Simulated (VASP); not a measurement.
Wanted: the native input for a VASP 6.6.1 run.

| Item | Value |
| --- | --- |
| Task | single point |
| Functional | PBE |
| Potentials or basis | VASP PAW PBE potentials, release 64 (Cd, O) |
| Cutoff | 600 eV |
| k mesh | 4 × 4 × 4 |
| Occupations | gaussian, width 0.2 eV |
| Spin | no spin polarisation |
| Dipole correction | no |
| Further INCAR settings | ALGO = Normal; EDIFF = 1e-06; NBANDS = 42 |

The structure of Cd4O3 lies in POSCAR:

```
Cd4O3
1.0
    0.0000000000      4.2813635164      4.2813635164
    4.2813635164      0.0000000000      4.2813635164
    4.2813635164      4.2813635164      0.0000000000
Cd O
4 3
Direct
    0.8622005270      0.8622005270      0.8622005270
    0.8622005270      0.8622005270      0.4133984189
    0.8622005270      0.4133984189      0.8622005270
    0.4133984189      0.8622005270      0.8622005270
    0.5000000000      0.5000000000      0.5000000000
    0.2500000000      0.2500000000      0.2500000000
    0.0000000000      0.0000000000      0.0000000000
```

The cell was generated, and may not be a known phase.

The input as run:

INCAR

```
SYSTEM = Cd4O3
PREC     = Accurate       ! precision mode
ENCUT    = 600            ! plane-wave cutoff, eV
EDIFF    = 1E-6           ! SCF threshold, eV
ISMEAR   = 0              ! smearing method
SIGMA    = 0.2            ! smearing width, eV
LREAL    = .FALSE.        ! projectors in reciprocal space
LASPH    = .TRUE.         ! aspherical terms in the spheres
NELM     = 120            ! most SCF steps
ALGO     = Normal         ! electronic algorithm
ISIF     = 2              ! what is computed and relaxed
LWAVE    = .FALSE.        ! write WAVECAR
LCHARG   = .TRUE.         ! write CHGCAR
GGA      = PE             ! functional
LELF     = .TRUE.         ! ELF
LVHAR    = .TRUE.       
NBANDS   = 42             ! bands
GGA_COMPAT= .FALSE.
```

KPOINTS

```
Automatic mesh
0
G
  4 4 4
  0 0 0
```

Potentials or basis: VASP PAW PBE potentials, release 64 (Cd, O).

Launch:

```sh
$ cat potpaw_PBE.64/Cd/POTCAR potpaw_PBE.64/O/POTCAR > POTCAR
$ mpirun -np 1 vasp_std > vasp.out
```

Results of the run:

- Pressure: 0.8 GPa
- Largest force: 0.101 eV/Å
- Band gap on the k mesh: 0.04 eV (least direct gap 0.16 eV)

Caveat: the smearing spreads over this small gap.

Wall time 3 min on 1 thread of Intel Xeon 8481C, on a shared host, peak memory 0.33 GiB.
